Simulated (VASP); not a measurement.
# RuC32 (a cell with a defect) in VASP: notebook

Runs on RuC32 (a cell with a defect). Level: PBE. Tasks: single point.

Everything below comes from runs of VASP 6.6.1. Logs are shortened: lines on timing, memory, paths and dates and some standing lists are left out, and cuts for length are marked.

### Step 1. The cell of the first run

The cell holds a defect, 33 atoms: a = 6.186 Å, b = 6.186 Å, c = 6.186 Å, α = 109.47°, β = 109.47°, γ = 109.47°.

### Step 2. Single point, PBE, collinear spin

Input file INCAR:

```
PREC     = Accurate       # precision mode
ENCUT    = 520            # plane-wave cutoff, eV
EDIFF    = 1E-6           # SCF threshold, eV
ISMEAR   = -1             # smearing method
SIGMA    = 0.01           # smearing width, eV
LREAL    = Auto         
LASPH    = True           # aspherical terms in the spheres
NELM     = 200            # most SCF steps
ALGO     = Normal         # electronic algorithm
ISIF     = 2              # what is computed and relaxed
LWAVE    = False          # write WAVECAR
LCHARG   = False          # write CHGCAR
ISPIN    = 2              # spin polarisation
MAGMOM   = 0 0.01 0 0.01 0 0.01 0 0.01 0 0 0 0.01 0 0.01 0.02 0 0.03 0.01 0.01 0.01 0.01 0.22 0.04 0.01 0.03 0.02 0.01 0.22 0.01 0.01 0.05 0.02 0.24 # initial moments
LORBIT   = 11             # projections on sites
NUPDOWN  = 2.0            # fixed moment
LMAXMIX  = 4              # l up to which the mixer works
GGA      = PE             # functional
NBANDS   = 97             # bands
GGA_COMPAT= False
```

Input file KPOINTS:

```
regular mesh
0
Gamma
  1 1 1
```

Input file POSCAR:

```
RuC32
1.0
   -3.5716218665      3.5716218665      3.5716218665
    3.5716218665     -3.5716218665      3.5716218665
    3.5716218665      3.5716218665     -3.5716218665
C Ru
32 1
Direct
   -0.0120504933     -0.0113873762     -0.0124920883
   -0.0068265814      0.2457959150      0.7473491557
    0.0153771380      0.4993733451      0.4922830767
    0.0033763856      0.7518122546      0.2489577094
    0.2496848355     -0.0029036235      0.7504995736
    0.2346762077      0.2479536112      0.5546935049
    0.2343139554      0.4994010401      0.2196226180
    0.2467460811      0.7529380018      0.0009112681
    0.4987084087      0.0101566009      0.4982605129
    0.4974059831      0.2299832495      0.2246854928
    0.5133298627      0.4993695088      0.0337988516
    0.4860692271      0.7507681040      0.8060689507
    0.7519528985      0.0016499185      0.2527639439
    0.7509435295      0.2469420441     -0.0034865905
    0.7982986035      0.4993791250      0.7522858964
    0.7667713653      0.7687538373      0.4940634919
   -0.0009265804      0.0008884444      0.7457305157
   -0.0119165264      0.2431183706      0.4986506175
    0.0015457416      0.4993809061      0.2420777864
    0.0051502962      0.7511132841      0.0025557538
    0.2488063333     -0.0000737953      0.5074957750
    0.2347824271      0.2335672300      0.1796660349
    0.2394096840      0.4993671438     -0.0102670951
    0.2443215007      0.7556156684      0.7548863986
    0.4975492402     -0.0021551143      0.2442075285
    0.5071693726      0.2445893689     -0.0023728841
    0.4356469174      0.4993177221      0.8016489686
    0.5005872396      0.7652019342      0.4454989684
    0.7482685429     -0.0011553832      0.0069381131
    0.7534014157      0.2476339218      0.7508048021
    0.7895048405      0.4993911333      0.4999617402
    0.7619293463      0.7541423887      0.2523890780
    0.4952721518      0.4993532804      0.5364738886
```

Potentials or basis: VASP PAW PBE potentials, release 64 (C, Ru_pv).

Command:

```sh
$ cat potpaw_PBE.64/C/POTCAR potpaw_PBE.64/Ru_pv/POTCAR > POTCAR
$ mpirun -np 1 vasp_gam > vasp.out
```

OUTCAR:

```text
PREC = Accurate
   ENCUT = 520
   EDIFF = 1E-6
   ISMEAR = -1
   LREAL = Auto
   LASPH = True
   NELM = 200
   ISIF = 2
   ISPIN = 2
   LORBIT = 11
   NUPDOWN = 2.0
   GGA = PE

 ion  position               nearest neighbor table
   1  0.988  0.989  0.988-  22 1.44  20 1.54  17 1.55  29 1.55
   2  0.993  0.246  0.747-  30 1.49  18 1.52  17 1.52  23 1.53
   3  0.015  0.499  0.492-  31 1.41  19 1.52  24 1.55  18 1.55
   4  0.003  0.752  0.249-  32 1.51  20 1.53  19 1.54  21 1.55
   5  0.250  0.997  0.750-  24 1.49  21 1.51  17 1.55  26 1.55
   6  0.235  0.248  0.555-  18 1.43  27 1.47  21 1.50  33 1.90
   7  0.234  0.499  0.220-  23 1.43  19 1.49  28 1.58  22 1.58  33 2.08
   8  0.247  0.753  0.001-  20 1.49  24 1.52  25 1.52  23 1.53
   9  0.499  0.010  0.498-  28 1.44  30 1.54  25 1.55  21 1.55
  10  0.497  0.230  0.225-  26 1.46  25 1.48  22 1.56  31 1.73  33 2.09
  11  0.513  0.499  0.034-  27 1.35  32 1.50  26 1.50  23 1.62
  12  0.486  0.751  0.806-  24 1.43  27 1.47  29 1.50  33 1.90
  13  0.752  0.002  0.253-  18 1.49  29 1.51  25 1.55  32 1.55
  14  0.751  0.247  0.997-  26 1.51  30 1.53  19 1.54  29 1.55
  15  0.798  0.499  0.752-  20 1.48  30 1.48  31 1.54  33 1.90
  16  0.767  0.769  0.494-  32 1.46  17 1.48  28 1.56  31 1.73  33 2.09
  17  0.999  0.001  0.746-  16 1.48   2 1.52   1 1.55   5 1.55
  18  0.988  0.243  0.499-   6 1.43  13 1.49   2 1.52   3 1.55
  19  0.002  0.499  0.242-   7 1.49   3 1.52   4 1.54  14 1.54
  20  0.005  0.751  0.003-  15 1.48   8 1.49   4 1.53   1 1.54
  21  0.249  1.000  0.507-   6 1.50   5 1.51   9 1.55   4 1.55
  22  0.235  0.234  0.180-   1 1.44  10 1.56   7 1.58  33 1.90
  23  0.239  0.499  0.990-   7 1.43   2 1.53   8 1.53  11 1.62  27 1.94
  24  0.244  0.756  0.755-  12 1.43   5 1.49   8 1.52   3 1.55
  25  0.498  0.998  0.244-  10 1.48   8 1.52   9 1.55  13 1.55
  26  0.507  0.245  0.998-  10 1.46  11 1.50  14 1.51   5 1.55
  27  0.436  0.499  0.802-  11 1.35   6 1.47  12 1.47  33 1.80  23 1.94
  28  0.501  0.765  0.445-   9 1.44  16 1.56   7 1.58  33 1.90
  29  0.748  0.999  0.007-  12 1.50  13 1.51   1 1.55  14 1.55
  30  0.753  0.248  0.751-  15 1.48   2 1.49  14 1.53   9 1.54
  31  0.790  0.499  0.500-   3 1.41  15 1.54  16 1.73  10 1.73  33 1.91
  32  0.762  0.754  0.252-  16 1.46  11 1.50   4 1.51  13 1.55
  33  0.495  0.499  0.536-  27 1.80  12 1.90   6 1.90  22 1.90  28 1.90  15 1.90  31 1.91   7 2.08
                            10 2.09  16 2.09

  LATTYP: Found a body centered cubic cell.
 ALAT       =     7.1432437330

  Lattice vectors:

 A1 = (  -3.5716218665,   3.5716218665,   3.5716218665)
 A2 = (   3.5716218665,  -3.5716218665,   3.5716218665)
 A3 = (   3.5716218665,   3.5716218665,  -3.5716218665)

Analysis of symmetry for initial positions (statically):
=====================================================================
 Subroutine PRICEL returns:
 Original cell was already a primitive cell.

 Routine SETGRP: Setting up the symmetry group for a
 body centered cubic supercell.

 Subroutine GETGRP returns: Found  1 space group operations
[... 219 lines left out ...]
 val. band max:       12.5134187884   @ k =   0.0000   0.0000   0.0000
 cond. band min:      12.5429448366   @ k =   0.0000   0.0000   0.0000
 fundamental gap:      0.0295260482
 Fermi energy:        12.7897203162

 spin component 1

 k-point     1 :       0.0000    0.0000    0.0000
  band No.  band energies     occupation
      1     -32.9074      1.00000
      2     -32.5067      1.00000
      3     -32.3550      1.00000
      4     -11.2118      1.00000
      5      -7.5508      1.00000
      6      -7.3895      1.00000
[... 75 lines left out ...]
     82      17.3208      0.00000
     83      17.3843      0.00000
 Fermi energy:        11.6059260690

 spin component 2

 k-point     1 :       0.0000    0.0000    0.0000
  band No.  band energies     occupation
      1     -32.7809      1.00000
      2     -32.2260      1.00000
      3     -31.9915      1.00000
      4     -11.1306      1.00000
      5      -7.5068      1.00000
      6      -7.2591      1.00000
[... 75 lines left out ...]
     82      17.4595      0.00000
     83      17.4815      0.00000
 [bands above 83 left out]

------------------------ aborting loop because EDIFF is reached ----------------------------------------

  FORCE on cell =-STRESS in cart. coord.  units (eV):
  Direction    XX          YY          ZZ          XY          YZ          ZX
  --------------------------------------------------------------------------------------
  -------------------------------------------------------------------------------------
  Total       66.8080266     68.6286396     66.8033145      6.9657942     -6.9605496    -31.2482903
  in kB      587.3308528    603.3364471    587.2894268     61.2385372    -61.1924304   -274.7137717
  external PRESSURE =     592.6522422 kB  Pullay stress =       0.0000000 kB

 VOLUME and BASIS-vectors are now :
 -----------------------------------------------------------------------------
  energy-cutoff  :      520.00
  volume of cell :      182.25
      direct lattice vectors                 reciprocal lattice vectors
    -3.571621867  3.571621867  3.571621867     0.000000000  0.139992423  0.139992423
     3.571621867 -3.571621867  3.571621867     0.139992423  0.000000000  0.139992423
     3.571621867  3.571621867 -3.571621867     0.139992423  0.139992423  0.000000000

 POSITION                                       TOTAL-FORCE (eV/Angst)
 -----------------------------------------------------------------------------------
      3.52937      3.52464      3.53253         0.133298      0.270876     -0.373667
     -0.00010      5.33860      1.75588        -0.343287      0.547516      0.197224
      3.48690      0.02960      0.08025         0.406432      0.013680     -0.403545
      3.56231     -1.78395      1.80807        -0.161210      0.233351      0.085928
      5.34997      0.01103      1.77253         0.225803      0.212736     -0.093967
      2.02858      1.93373     -0.25738        -0.009718      0.620204      0.215435
[... 25 lines left out ...]
      0.87363      0.92925      4.51340         0.044061     -0.159600     -0.044410
      1.93066      1.90151      1.63634        -0.760181      0.447732      0.768144
 -----------------------------------------------------------------------------------
    total drift:                               -0.037400     -0.018842     -0.012455

  FREE ENERGIE OF THE ION-ELECTRON SYSTEM (eV)
  ---------------------------------------------------
  free  energy   TOTEN  =      -275.2226182480 eV

  energy  without entropy=     -275.2226182480  energy(sigma->0) =     -275.22261825

 total charge

# of ion       s       p       d       tot
------------------------------------------
    1        0.831   1.787   0.000   2.618
    2        0.847   1.796   0.000   2.643
    3        0.832   1.822   0.000   2.654
    4        0.826   1.776   0.000   2.601
    5        0.835   1.786   0.000   2.621
    6        0.857   1.855   0.000   2.712
[... 25 lines left out ...]
   32        0.841   1.822   0.000   2.664
   33        0.535   6.725   6.821  14.081
--------------------------------------------------
tot         27.473  64.386   6.821  98.681

 magnetization (x)

# of ion       s       p       d       tot
------------------------------------------
    1        0.001  -0.005   0.000  -0.004
    2        0.006   0.007   0.000   0.013
    3        0.001  -0.002   0.000  -0.002
    4        0.004   0.003   0.000   0.007
    5        0.001   0.002   0.000   0.003
    6        0.007   0.005   0.000   0.013
[... 25 lines left out ...]
   32        0.004   0.014   0.000   0.018
   33       -0.000   0.055   0.287   0.342
--------------------------------------------------
tot          0.136   0.854   0.287   1.277
```

OSZICAR:

```text
N       E                     dE             d eps       ncg     rms          rms(c)
DAV:   1     0.126502166635E+04    0.12650E+04   -0.88244E+04   388   0.155E+03
DAV:   2    -0.173302026843E+03   -0.14383E+04   -0.13258E+04   494   0.387E+02
DAV:   3    -0.288064399906E+03   -0.11476E+03   -0.11256E+03   480   0.106E+02
DAV:   4    -0.290772245680E+03   -0.27078E+01   -0.26922E+01   480   0.170E+01
DAV:   5    -0.290829180659E+03   -0.56935E-01   -0.56846E-01   480   0.238E+00    0.653E+01
DAV:   6    -0.279894464040E+03    0.10935E+02   -0.35476E+01   472   0.280E+01    0.327E+01
DAV:   7    -0.276869407742E+03    0.30251E+01   -0.26063E+01   456   0.311E+01    0.243E+01
DAV:   8    -0.275275849516E+03    0.15936E+01   -0.32950E+00   447   0.855E+00    0.614E+00
DAV:   9    -0.275231137331E+03    0.44712E-01   -0.32211E-01   496   0.241E+00    0.287E+00
DAV:  10    -0.275223524616E+03    0.76127E-02   -0.46840E-02   472   0.109E+00    0.785E-01
DAV:  11    -0.275222317329E+03    0.12073E-02   -0.13520E-02   456   0.468E-01    0.180E-01
DAV:  12    -0.275222540324E+03   -0.22299E-03   -0.12525E-03   464   0.139E-01    0.125E-01
DAV:  13    -0.275222595349E+03   -0.55024E-04   -0.15417E-04   472   0.485E-02    0.505E-02
DAV:  14    -0.275222613258E+03   -0.17910E-04   -0.28686E-05   464   0.228E-02    0.200E-02
DAV:  15    -0.275222617753E+03   -0.44948E-05   -0.75450E-06   464   0.104E-02    0.624E-03
DAV:  16    -0.275222618248E+03   -0.49471E-06   -0.69694E-07   248   0.373E-03
   1 F= -.27522262E+03 E0= -.27522262E+03  d E =-.321999E-12  mag=     2.0000
```

stdout:

```text
POSCAR found type information on POSCAR C Ru
 POSCAR found :  2 types and      33 ions
 scaLAPACK will be used
 LDA part: xc-table for (Slater+PW92), standard interpolation
 POSCAR, INCAR and KPOINTS ok, starting setup
 FFT: planning ... GRIDC
 FFT: planning ... GRID_SOFT
 FFT: planning ... GRID
 WAVECAR not read
 entering main loop
```

Run time: 1.7 min. Hardware: 1 thread of Intel Xeon 8481C, shared host; peak memory 0.39 GiB.

Results:

- Free energy: -275.2226 eV
- Pressure: 59.3 GPa
- Largest force: 1.170 eV/Å
- Net moment: 2.00 μB per cell
- Site moments: C -0.00, +0.01, +0.00, +0.02, +0.03, +0.28, +0.04, +0.06 (each value once); Ru +0.34 μB
- Valence electrons inside the program's atomic spheres: C 2.62, 2.64, 2.65, 2.60, 2.71, 2.66, 2.72, 2.68, 2.61, 2.81, 2.58 (each value once); Ru 14.08

Forces on the atoms (eV/Å):
```
C    0.133  0.271 -0.374
C   -0.343  0.548  0.197
C    0.406  0.014 -0.404
C   -0.161  0.233  0.086
C    0.226  0.213 -0.094
C   -0.010  0.620  0.215
C    0.562  0.087 -0.562
C   -0.200  0.549  0.341
C    0.370  0.271 -0.141
C   -0.251  0.547 -0.567
C    0.057  0.483 -0.062
C   -0.220  0.631  0.010
C    0.094  0.213 -0.228
C   -0.088  0.232  0.158
C    0.344  0.020 -0.345
C    0.567  0.552  0.252
C   -0.354 -0.326 -0.250
C   -0.181 -0.903  0.239
C   -0.045 -0.105  0.044
C    0.567 -0.617 -0.171
C   -0.401 -0.265  0.275
C   -0.257 -0.365  0.352
C   -0.072 -0.225  0.078
C   -0.237 -0.901  0.180
C    0.253 -0.324  0.357
C    0.045 -0.158 -0.040
C    0.068  0.154 -0.052
C   -0.353 -0.364  0.255
C   -0.279 -0.263  0.394
C    0.173 -0.619 -0.566
C    0.302 -0.489 -0.301
C    0.044 -0.160 -0.044
Ru  -0.760  0.448  0.768
```

Stress tensor (GPa, compression positive):
```
 58.73   6.12 -27.47
  6.12  60.33  -6.12
-27.47  -6.12  58.73
```

Caveat: the k points lie up to 1.24 Å⁻¹ apart, too coarse for converged energies, forces and pressures; the total moment is fixed, so each spin has its own Fermi level and the state may be an excited one.

### Step 3. Single point, PBE, collinear spin

Input file INCAR:

```
SYSTEM = RuC32
ALGO = Normal
EDIFF = 1E-6
ENCUT = 520
GGA = PE
GGA_COMPAT = .False.
ISIF = 2
ISMEAR = -1
ISPIN = 2
LASPH = .True.
LCHARG = .False.
LMAXMIX = 4
LORBIT = 11
LREAL = Auto
LWAVE = .False.
MAGMOM = 0 0 0 0.01 0.01 0.02 0.01 0 0 0 0 0.02 0.01 0.01 0.02 0 0.01 0 0.02 0.01 0.01 0.01 0 0 0.01 0.02 0 0.01 0.01 0.01 0.16 0.02 0.09
NBANDS = 97
NELECT = 141.0
NELM = 200
NUPDOWN = 1.0
PREC = Accurate
SIGMA = 0.01
```

Input file KPOINTS:

```
k-points
0
Gamma
  1 1 1
  0 0 0
```

Input file POSCAR:

```
RuC32
1.0
   -3.5716218665      3.5716218665      3.5716218665
    3.5716218665     -3.5716218665      3.5716218665
    3.5716218665      3.5716218665     -3.5716218665
C Ru
32 1
Direct
   -0.0170671108     -0.0170911667     -0.0261443002
    0.0008266795      0.2458628954      0.7429766462
    0.0002638977      0.4992137981      0.4932711281
    0.0061275893      0.7544842803      0.2550481896
    0.2422550769      0.0015569466      0.7408020289
    0.1931141014      0.2039721364      0.4450320163
    0.2332593791      0.4992078425      0.2333796232
    0.2541520752      0.7525554572     -0.0036922545
    0.4992121549      0.0155199758      0.4901030801
    0.4933971187      0.2339050508      0.2257286302
    0.4952613258      0.4992851903      0.0358155796
    0.4883655943      0.7943833269      0.7401720340
    0.7398759641     -0.0031686397      0.2384318405
    0.7508340290      0.2439153179     -0.0002056580
    0.7886669588      0.4991986199      0.8331753575
    0.7587109488      0.7645162691      0.4910637093
   -0.0024349846     -0.0015765786      0.7394682406
   -0.0130660288      0.2444067575      0.4881719487
   -0.0037533788      0.4991921755      0.2442885842
    0.0193549961      0.7574956393      0.0126772401
    0.2426884807      0.0000606127      0.4926110073
    0.2131004770      0.2230110908      0.2104318047
    0.2439764871      0.4992361359     -0.0063807291
    0.2417685875      0.7539894434      0.7429821260
    0.4983346562     -0.0000048827      0.2402080295
    0.4915445483      0.2359710727     -0.0085282063
    0.5780982793      0.4992444512      0.8648056942
    0.4892714916      0.7754047222      0.4867100615
    0.7418259584     -0.0016952457     -0.0082494254
    0.7610863122      0.2409486902      0.7544194499
    0.7539085727      0.4992552436      0.4455174273
    0.7548139489      0.7624683345      0.2547828863
    0.5211838309      0.4991083188      0.5807870973
```

Potentials or basis: VASP PAW PBE potentials, release 64 (C, Ru_pv).

Command:

```sh
$ cat potpaw_PBE.64/C/POTCAR potpaw_PBE.64/Ru_pv/POTCAR > POTCAR
$ mpirun -np 1 vasp_gam > vasp.out
```

It took 1.8 min on 1 thread of Intel Xeon 8481C, shared host; peak memory 0.4 GiB.

Results (log left out):

```
Free energy                                           : -287.9338 eV
Largest force                                         : 1.203 eV/Å
Net moment                                            : 1.00 μB per cell
Site moments                                          : C +0.00, -0.00, +0.01, +0.02, +0.03, +0.20 (each value once); Ru +0.17 μB
Valence electrons inside the program's atomic spheres : C 2.60, 2.62, 2.61, 2.65, 2.56, 2.76, 2.80, 2.63, 2.57, 2.84 (each value once); Ru 14.04
```

Forces on the atoms (eV/Å):
```
C    0.032  0.122  0.225
C    0.014 -0.162 -0.031
C    0.285  0.390 -0.288
C   -0.369 -0.458 -0.749
C    0.276 -0.033 -0.031
C    0.335  0.162 -0.057
C    0.528 -0.386 -0.533
C    0.027 -0.157 -0.010
C   -0.226  0.133 -0.040
C    0.474  0.660 -0.868
C    0.006  0.428 -0.020
C    0.075  0.174 -0.348
C    0.032 -0.029 -0.277
C    0.741 -0.465  0.378
C    0.584 -0.079 -0.577
C    0.877  0.671 -0.478
C   -0.128  0.190 -0.030
C    0.357  0.044  0.357
C   -0.544 -0.106  0.550
C   -0.062 -0.253  0.547
C    0.154  0.511  0.688
C   -0.072  0.034  0.707
C    0.042 -0.056 -0.044
C   -0.355  0.037 -0.354
C    0.032  0.198  0.122
C   -0.069 -0.699  0.521
C   -0.248  0.479  0.241
C   -0.719  0.023  0.090
C   -0.693  0.505 -0.153
C   -0.551 -0.251  0.056
C   -0.472 -0.082  0.463
C   -0.519 -0.707  0.074
Ru   0.157 -0.836 -0.132
```

Caveat: the k points lie up to 1.24 Å⁻¹ apart, too coarse for converged energies, forces and pressures; the cell carries a net charge on a neutralising background, which shifts energy and pressure; the cell is charged against a uniform background, so pressure and absolute levels hang on convention; the total moment is fixed, so each spin has its own Fermi level and the state may be an excited one.
